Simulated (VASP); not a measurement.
# LiCl (I4/mmm) in VASP: a series of runs

Runs on LiCl. Level: PBEsol. Tasks: single point.

Program: VASP 6.6.1. These are calculated values, not measurements. Logs are shortened: lines on timing, memory, paths and dates and some standing lists are left out, and cuts for length are marked.

## Step 1: The cell of the first run

It takes space group I4/mmm (No. 139, tetragonal). Conventional cell: a = 3.598 Å, b = 3.598 Å, c = 5.048 Å, α = 90.00°, β = 90.00°, γ = 90.00°. Li (site symmetry 4/mmm) has 6 Cl at 2.52 to 2.54 Å within 3.3 Å. Within 3.3 Å of Cl (site symmetry 4/mmm) lie 6 Li at 2.52 to 2.54 Å.

## Step 2: Single point, PBEsol (in-plane strain +0.005, then relaxed in part)

The input, INCAR:

```
  ALGO = Normal
  EDIFF = 1E-6
  ENCUT = 750
  GGA = PS
  GGA_COMPAT = False
  ISIF = 2
  ISMEAR = 0
  LASPH = True
  LCHARG = False
  LREAL = False
  LWAVE = False
  NBANDS = 12
  NELM = 120
  PREC = Accurate
  SIGMA = 0.01
```

The input, KPOINTS:

```
k-points
0
Gamma
  8 8 8
```

The input, POSCAR:

```
LiCl
1.0
    2.5440623776      2.5440623776      0.0000000000
   -2.5440623776      2.5440623776      0.0000000000
    0.0000000000      2.5440623776      2.5238111348
Li Cl
1 1
Direct
    0.0000000000      0.0000000000      0.0000000000
    0.5000000000      0.5000000000      0.0000000000
```

Potentials or basis: VASP PAW PBE potentials, release 64 (Li_sv, Cl).

On the command line:

```console
cat potpaw_PBE.64/Li_sv/POTCAR potpaw_PBE.64/Cl/POTCAR > POTCAR
mpirun -np 1 vasp_std > vasp.out
```

OUTCAR:

```text
EDIFF = 1E-6
   ENCUT = 750
   GGA = PS
   ISIF = 2
   ISMEAR = 0
   LASPH = True
   LREAL = False
   NELM = 120
   PREC = Accurate

 ion  position               nearest neighbor table
   1  0.000  0.000  0.000-   2 2.52   2 2.52   2 2.54   2 2.54   2 2.54   2 2.54
   2  0.500  0.500  0.000-   1 2.52   1 2.52   1 2.54   1 2.54   1 2.54   1 2.54

  LATTYP: Found a body centered tetragonal cell.
 ALAT       =     3.5978475179
 C/A-ratio  =     1.4029561410

  Lattice vectors:

 A1 = (   2.5440623776,   0.0000000000,  -2.5238111348)
 A2 = (  -2.5440623776,   0.0000000000,  -2.5238111348)
 A3 = (   0.0000000000,   2.5440623776,   2.5238111348)

Analysis of symmetry for initial positions (statically):
=====================================================================
 Subroutine PRICEL returns:
 Original cell was already a primitive cell.

 Routine SETGRP: Setting up the symmetry group for a
 body centered tetragonal supercell.

 Subroutine GETGRP returns: Found 16 space group operations
 (whereof 16 operations were pure point group operations)
 out of a pool of 16 trial point group operations.

The static configuration has the point symmetry D_4h.

Analysis of symmetry for dynamics (positions and initial velocities):
=====================================================================
 Subroutine PRICEL returns:
 Original cell was already a primitive cell.

 Routine SETGRP: Setting up the symmetry group for a
 body centered tetragonal supercell.

 Subroutine GETGRP returns: Found 16 space group operations
 (whereof 16 operations were pure point group operations)
 out of a pool of 16 trial point group operations.

The dynamic configuration has the point symmetry D_4h.

 Subroutine INISYM returns: Found 16 space group operations
 (whereof 16 operations are pure point group operations),
 and found     1 'primitive' translations

----------------------------------------------------------------------------------------

                                     Primitive cell

  volume of cell :      32.6695

  direct lattice vectors                    reciprocal lattice vectors
     2.544062378  2.544062378  0.000000000     0.196536062  0.196536062 -0.198113081
    -2.544062378  2.544062378  0.000000000    -0.196536062  0.196536062 -0.198113081
     0.000000000  2.544062378  2.523811135     0.000000000  0.000000000  0.396226162

  length of vectors
     3.597847518  3.597847518  3.583556338     0.341323366  0.341323366  0.396226162

  position of ions in fractional coordinates (direct lattice)
     0.000000000  0.000000000  0.000000000
     0.500000000  0.500000000  0.000000000

  ion indices of the primitive-cell ions
   primitive index   ion index
                 1           1
                 2           2

----------------------------------------------------------------------------------------

 KPOINTS: k-points

Automatic generation of k-mesh.
 Grid dimensions read from file:
 generate k-points for:    8    8    8

 Generating k-lattice:

  Cartesian coordinates                     Fractional coordinates (reciprocal lattice)
     0.024567008  0.024567008 -0.024764135     0.125000000  0.000000000  0.000000000
    -0.024567008  0.024567008 -0.024764135     0.000000000  0.125000000  0.000000000
     0.000000000  0.000000000  0.049528270     0.000000000  0.000000000  0.125000000

  Length of vectors
     0.042665421  0.042665421  0.049528270

  Shift w.r.t. Gamma in fractional coordinates (k-lattice)
     0.000000000  0.000000000  0.000000000

 Subroutine IBZKPT returns following result:
 ===========================================

 Found     59 irreducible k-points:

 Following reciprocal coordinates:
            Coordinates               Weight
  0.000000  0.000000  0.000000      1.000000
  0.125000  0.000000  0.000000      8.000000
  0.250000  0.000000  0.000000      8.000000
  0.375000  0.000000  0.000000      8.000000
  0.500000  0.000000  0.000000      4.000000
  0.125000  0.125000  0.000000      8.000000
[... 16 lines left out ...]
[... 51 lines left out ...]
     12      16.3954      0.00000

 k-point     4 :       0.3750    0.0000    0.0000
  band No.  band energies     occupation
      1     -41.9680      2.00000
      2     -12.2065      2.00000
      3      -1.8634      2.00000
      4       0.5327      2.00000
      5       0.5493      2.00000
      6       7.5799      0.00000
      7      10.4661      0.00000
      8      10.5394      0.00000
      9      13.0643      0.00000
     10      16.5402      0.00000
     11      16.5776      0.00000
     12      17.0650      0.00000

 k-point     5 :       0.5000    0.0000    0.0000
  band No.  band energies     occupation
      1     -41.9674      2.00000
      2     -12.1039      2.00000
      3      -2.2292      2.00000
      4       0.4934      2.00000
      5       0.5152      2.00000
      6       7.3740      0.00000
      7      10.1541      0.00000
      8      10.2224      0.00000
      9      13.9310      0.00000
     10      17.6863      0.00000
     11      18.0170      0.00000
     12      18.0986      0.00000
[... 228 lines left out ...]
      1     -41.9664      2.00000
      2     -11.8350      2.00000
      3      -2.3315      2.00000
      4      -0.4241      2.00000
      5      -0.3683      2.00000
      6       8.6136      0.00000
      7       8.8347      0.00000
      8      13.2918      0.00000
      9      14.9531      0.00000
     10      15.1241      0.00000
     11      17.9577      0.00000
     12      19.5241      0.00000

 k-point    22 :       0.0000    0.0000    0.1250
  band No.  band energies     occupation
      1     -41.9703      2.00000
      2     -12.6188      2.00000
      3       0.2648      2.00000
      4       0.5861      2.00000
      5       0.5861      2.00000
      6       7.8344      0.00000
      7      11.5968      0.00000
      8      12.3002      0.00000
      9      12.6974      0.00000
     10      12.6974      0.00000
     11      15.6619      0.00000
     12      16.3052      0.00000

 k-point    23 :       0.2500    0.0000    0.1250
  band No.  band energies     occupation
      1     -41.9697      2.00000
      2     -12.5221      2.00000
      3      -0.3179      2.00000
      4       0.3338      2.00000
      5       0.7708      2.00000
      6       8.1484      0.00000
      7      11.1770      0.00000
      8      11.9029      0.00000
      9      12.1210      0.00000
     10      13.2402      0.00000
     11      15.3668      0.00000
     12      16.3647      0.00000

 k-point    24 :       0.3750    0.0000    0.1250
  band No.  band energies     occupation
      1     -41.9685      2.00000
      2     -12.2990      2.00000
      3      -1.2388      2.00000
      4       0.0402      2.00000
      5       0.6581      2.00000
      6       8.3823      0.00000
      7      10.9216      0.00000
      8      10.9692      0.00000
      9      11.8376      0.00000
     10      14.4158      0.00000
     11      16.7071      0.00000
     12      17.3650      0.00000

 [... further k-points ...]

------------------------ aborting loop because EDIFF is reached ----------------------------------------

  FORCE on cell =-STRESS in cart. coord.  units (eV):
  Direction    XX          YY          ZZ          XY          YZ          ZX
  --------------------------------------------------------------------------------------
  -------------------------------------------------------------------------------------
  Total       -0.0776874     -0.0776874     -0.0100027      0.0000000      0.0000000      0.0000000
  in kB       -3.8099448     -3.8099448     -0.4905539      0.0000000      0.0000000      0.0000000
  external PRESSURE =      -2.7034812 kB  Pullay stress =       0.0000000 kB

 VOLUME and BASIS-vectors are now :
 -----------------------------------------------------------------------------
  energy-cutoff  :      750.00
  volume of cell :       32.67
      direct lattice vectors                 reciprocal lattice vectors
     2.544062378  2.544062378  0.000000000     0.196536062  0.196536062 -0.198113081
    -2.544062378  2.544062378  0.000000000    -0.196536062  0.196536062 -0.198113081
     0.000000000  2.544062378  2.523811135     0.000000000  0.000000000  0.396226162

 POSITION                                       TOTAL-FORCE (eV/Angst)
 -----------------------------------------------------------------------------------
      0.00000      0.00000      0.00000        -0.000000     -0.000000      0.000000
      0.00000      2.54406      0.00000         0.000000      0.000000      0.000000
 -----------------------------------------------------------------------------------
    total drift:                                0.000000     -0.000000     -0.000000

  FREE ENERGIE OF THE ION-ELECTRON SYSTEM (eV)
  ---------------------------------------------------
  free  energy   TOTEN  =        -7.6376202012 eV

  energy  without entropy=       -7.6376202012  energy(sigma->0) =       -7.63762020
```

Wall time 18 s (1 thread of Intel Xeon Platinum 8375C at 2.90GHz (Ice Lake), shared host); peak memory 0.18 GiB.

What came out:

```yaml
Free_energy: -7.6376 eV
Pressure: -0.3 GPa
Band_gap_on_the_k_mesh: 6.31 eV
```

Levels at points of the mesh, in eV from the valence-band top:
```csv
k point,band 1,band 2,band 3,band 4,band 5,band 6,band 7,band 8,band 9,band 10
"(0.00, 0.00, 0.00)",-42.76,-13.52,-0.02,0.00,0.00,6.31,11.81,11.81,11.88,14.54
"(0.50, 0.00, 0.00)",-42.76,-12.89,-3.02,-0.30,-0.27,6.59,9.37,9.43,13.14,16.90
"(0.50, 0.50, 0.00)",-42.76,-12.62,-3.12,-1.21,-1.16,7.83,8.05,12.50,14.16,14.34
"(0.00, 0.00, 0.50)",-42.75,-12.61,-3.12,-1.21,-1.21,7.81,8.01,12.62,14.19,14.19
```

Caveat: the cell differs from its parent crystal (in-plane strain +0.005, then relaxed in part); the PAW data sets were made with another functional, which shifts forces and pressure a little. A k mesh can miss the band edges.

## Step 3: Single point, PBEsol (in-plane strain +0.005)

The input, INCAR:

```
SYSTEM = LiCl
PREC     = Accurate       ! precision mode
ENCUT    = 750            ! plane-wave cutoff, eV
EDIFF    = 1E-6           ! SCF threshold, eV
ISMEAR   = 0              ! smearing method
SIGMA    = 0.01           ! smearing width, eV
LREAL    = .FALSE.        ! projectors in reciprocal space
LASPH    = .TRUE.         ! aspherical terms in the spheres
NELM     = 120            ! most SCF steps
ALGO     = Normal         ! electronic algorithm
ISIF     = 2              ! what is computed and relaxed
LWAVE    = .FALSE.        ! write WAVECAR
LCHARG   = .TRUE.         ! write CHGCAR
GGA      = PS             ! functional
LELF     = .TRUE.         ! ELF
LVHAR    = .TRUE.       
NBANDS   = 12             ! bands
GGA_COMPAT= .FALSE.
```

The input, KPOINTS:

```
Automatic mesh
0
G
  8 8 8
  0 0 0
```

POSCAR is that of step 2.

Potentials or basis: VASP PAW PBE potentials, release 64 (Li_sv, Cl).

On the command line:

```console
cat potpaw_PBE.64/Li_sv/POTCAR potpaw_PBE.64/Cl/POTCAR > POTCAR
mpirun -np 1 vasp_std > vasp.out
```

It took 23 s on 1 thread of Intel Xeon Platinum 8375C at 2.90GHz (Ice Lake), shared host; peak memory 0.19 GiB.

The run converged. Its results:

| Property | Result |
| --- | --- |
| Free energy | -7.6376 eV |
| Pressure | -0.3 GPa |
| Band gap on the k mesh | 6.31 eV |

Stress tensor (GPa, compression positive):
```
-0.38  0.00  0.00
 0.00 -0.38  0.00
 0.00  0.00 -0.05
```

Levels at points of the mesh, in eV from the valence-band top:
| k point | band 2 | band 3 | band 4 | band 5 | band 6 | band 7 | band 8 | band 9 |
| --- | --- | --- | --- | --- | --- | --- | --- | --- |
| (0.00, 0.00, 0.00) | -13.52 | -0.02 | 0.00 | 0.00 | 6.31 | 11.81 | 11.81 | 11.88 |
| (0.50, 0.00, 0.00) | -12.89 | -3.02 | -0.30 | -0.27 | 6.59 | 9.37 | 9.43 | 13.14 |
| (0.50, 0.50, 0.00) | -12.62 | -3.12 | -1.21 | -1.16 | 7.83 | 8.05 | 12.50 | 14.16 |
| (0.00, 0.00, 0.50) | -12.61 | -3.12 | -1.21 | -1.21 | 7.81 | 8.01 | 12.62 | 14.19 |

Caveat: the cell differs from its parent crystal (in-plane strain +0.005); the PAW data sets were made with another functional, which shifts forces and pressure a little.

## Step 4: Single point, PBEsol (in-plane strain +0.01, then relaxed in part)

The input, INCAR:

```
ALGO = Normal
EDIFF = 1E-6
ENCUT = 750
GGA = PS
GGA_COMPAT = False
ISIF = 2
ISMEAR = 0
LASPH = True
LCHARG = True
LELF = True
LREAL = False
LVHAR = True
LWAVE = False
NBANDS = 12
NELM = 120
PREC = Accurate
SIGMA = 0.01
```

The input, KPOINTS:

```
k-points
0
Gamma
  8 8 8
```

The input, POSCAR:

```
LiCl
1.0
    2.5567194044      2.5567194044      0.0000000000
   -2.5567194044      2.5567194044      0.0000000000
    0.0000000000      2.5567194044      2.5162169188
Li Cl
1 1
Direct
    0.0000000000      0.0000000000      0.0000000000
    0.5000000000      0.5000000000      0.0000000000
```

On the command line:

```console
cat potpaw_PBE.64/Li_sv/POTCAR potpaw_PBE.64/Cl/POTCAR > POTCAR
mpirun -np 1 vasp_std > vasp.out
```

Run time: 23 s. Hardware: 1 thread of Intel Xeon Platinum 8375C at 2.90GHz (Ice Lake), shared host; peak memory 0.19 GiB.

It converged, with:

| Quantity | Value |
| --- | --- |
| Free energy | -7.6367 eV |
| Pressure | -0.5 GPa |
| Band gap on the k mesh | 6.26 eV |

Stress tensor (GPa, compression positive):
```
-0.70  0.00  0.00
 0.00 -0.70  0.00
 0.00  0.00 -0.06
```

Levels at points of the mesh, in eV from the valence-band top:
| k point | band 1 | band 2 | band 3 | band 4 | band 5 | band 6 | band 7 | band 8 | band 9 | band 10 |
| --- | --- | --- | --- | --- | --- | --- | --- | --- | --- | --- |
| (0.00, 0.00, 0.00) | -42.78 | -13.50 | -0.05 | 0.00 | 0.00 | 6.26 | 11.77 | 11.77 | 11.91 | 14.44 |
| (0.50, 0.00, 0.00) | -42.77 | -12.88 | -3.00 | -0.31 | -0.27 | 6.57 | 9.32 | 9.46 | 13.06 | 16.84 |
| (0.50, 0.50, 0.00) | -42.77 | -12.63 | -3.10 | -1.23 | -1.11 | 7.81 | 8.06 | 12.40 | 14.04 | 14.38 |
| (0.00, 0.00, 0.50) | -42.77 | -12.60 | -3.09 | -1.22 | -1.22 | 7.77 | 7.99 | 12.63 | 14.09 | 14.09 |

Caveat: the cell differs from its parent crystal (in-plane strain +0.01, then relaxed in part); the PAW data sets were made with another functional, which shifts forces and pressure a little. A k mesh can miss the band edges.

## Step 5: Single point, PBEsol (in-plane strain +0.02, then relaxed in part)

The input, INCAR:

```
SYSTEM = LiCl
ALGO = Normal
EDIFF = 1E-6
ENCUT = 750
GGA = PS
GGA_COMPAT = .False.
ISIF = 2
ISMEAR = 0
LASPH = .True.
LCHARG = .False.
LREAL = .False.
LWAVE = .False.
NBANDS = 12
NELM = 120
PREC = Accurate
SIGMA = 0.01
```

The input, KPOINTS:

```
k-points
0
Gamma
  8 8 8
  0 0 0
```

The input, POSCAR:

```
LiCl
1.0
    2.5820334579      2.5820334579      0.0000000000
   -2.5820334579      2.5820334579      0.0000000000
    0.0000000000      2.5820334579      2.5010284866
Li Cl
1 1
Direct
    0.0000000000      0.0000000000      0.0000000000
    0.5000000000      0.5000000000      0.0000000000
```

On the command line:

```console
cat potpaw_PBE.64/Li_sv/POTCAR potpaw_PBE.64/Cl/POTCAR > POTCAR
mpirun -np 1 vasp_std > vasp.out
```

Run time: 31 s. Hardware: 1 thread of Intel Xeon Platinum 8375C at 2.90GHz (Ice Lake), shared host; peak memory 0.2 GiB.

Results (log left out):

* Free energy: -7.6328 eV
* Pressure: -0.9 GPa
* Band gap on the k mesh: 6.16 eV

Stress tensor (GPa, compression positive):
```
-1.28  0.00  0.00
 0.00 -1.28  0.00
 0.00  0.00 -0.07
```

Levels at points of the mesh, in eV from the valence-band top:
| k point | band 1 | band 2 | band 3 | band 4 | band 5 | band 6 | band 7 | band 8 | band 9 | band 10 |
| --- | --- | --- | --- | --- | --- | --- | --- | --- | --- | --- |
| (0.00, 0.00, 0.00) | -42.81 | -13.47 | -0.10 | 0.00 | 0.00 | 6.16 | 11.71 | 11.71 | 11.98 | 14.24 |
| (0.50, 0.00, 0.00) | -42.81 | -12.87 | -2.95 | -0.34 | -0.26 | 6.54 | 9.24 | 9.52 | 12.90 | 16.74 |
| (0.50, 0.50, 0.00) | -42.81 | -12.63 | -3.05 | -1.25 | -1.03 | 7.78 | 8.10 | 12.20 | 13.81 | 14.48 |
| (0.00, 0.00, 0.50) | -42.81 | -12.57 | -3.04 | -1.24 | -1.24 | 7.72 | 7.94 | 12.65 | 13.90 | 13.90 |

Caveat: the cell differs from its parent crystal (in-plane strain +0.02, then relaxed in part); the PAW data sets were made with another functional, which shifts forces and pressure a little.

## Step 6: Single point, PBEsol (in-plane strain +0.02)

The input, INCAR:

```
PREC     = Accurate       # precision mode
ENCUT    = 750            # plane-wave cutoff, eV
EDIFF    = 1E-6           # SCF threshold, eV
ISMEAR   = 0              # smearing method
SIGMA    = 0.01           # smearing width, eV
LREAL    = F              # projectors in reciprocal space
LASPH    = T              # aspherical terms in the spheres
NELM     = 120            # most SCF steps
ALGO     = Normal         # electronic algorithm
ISIF     = 2              # what is computed and relaxed
LWAVE    = F              # write WAVECAR
LCHARG   = F              # write CHGCAR
GGA      = PS             # functional
NBANDS   = 12             # bands
GGA_COMPAT= F
```

The input, KPOINTS:

```
regular mesh
0
Gamma
  8 8 8
```

POSCAR is that of step 5.

Potentials or basis: VASP PAW PBE potentials, release 64 (Li_sv, Cl).

On the command line:

```console
cat potpaw_PBE.64/Li_sv/POTCAR potpaw_PBE.64/Cl/POTCAR > POTCAR
mpirun -np 1 vasp_std > vasp.out
```

Wall time 31 s (1 thread of Intel Xeon Platinum 8375C at 2.90GHz (Ice Lake), shared host); peak memory 0.2 GiB.

The run converged. Its results:

```yaml
Free_energy: -7.6328 eV
Pressure: -0.9 GPa
Band_gap_on_the_k_mesh: 6.16 eV
```

Stress tensor (GPa, compression positive):
```
-1.28  0.00  0.00
 0.00 -1.28  0.00
 0.00  0.00 -0.07
```

Levels at points of the mesh, in eV from the valence-band top:
```tsv
k point	band 1	band 2	band 3	band 4	band 5	band 6	band 7	band 8	band 9	band 10
(0.00, 0.00, 0.00)	-42.81	-13.47	-0.10	0.00	0.00	6.16	11.71	11.71	11.98	14.24
(0.50, 0.00, 0.00)	-42.81	-12.87	-2.95	-0.34	-0.26	6.54	9.24	9.52	12.90	16.74
(0.50, 0.50, 0.00)	-42.81	-12.63	-3.05	-1.25	-1.03	7.78	8.10	12.20	13.81	14.48
(0.00, 0.00, 0.50)	-42.81	-12.57	-3.04	-1.24	-1.24	7.72	7.94	12.65	13.90	13.90
```

Caveat: the cell differs from its parent crystal (in-plane strain +0.02); the PAW data sets were made with another functional, which shifts forces and pressure a little.

## Step 7: Summary

```tsv
cell	gap on the mesh (eV)	pressure (GPa)
a = 3.598, b = 3.598, c = 3.584 Å, angles 59.9, 59.9, 90.0°, 2 atoms	6.31	-0.3
a = 3.616, b = 3.616, c = 3.587 Å, angles 59.7, 59.7, 90.0°, 2 atoms	6.26	-0.5
a = 3.652, b = 3.652, c = 3.595 Å, angles 59.5, 59.5, 90.0°, 2 atoms	6.16	-0.9
```

Alike in all rows: task single point; level PBEsol; potentials or basis VASP PAW PBE potentials, release 64 (Li_sv, Cl); no spin polarisation; k mesh 8 × 8 × 8; cutoff (eV) 750; smearing gaussian 0.01 eV.

Caveats: the PAW data sets were made with another functional, which shifts forces and pressure a little.

Total energies depend on the potentials used, so only differences within one code and one set of settings carry meaning.
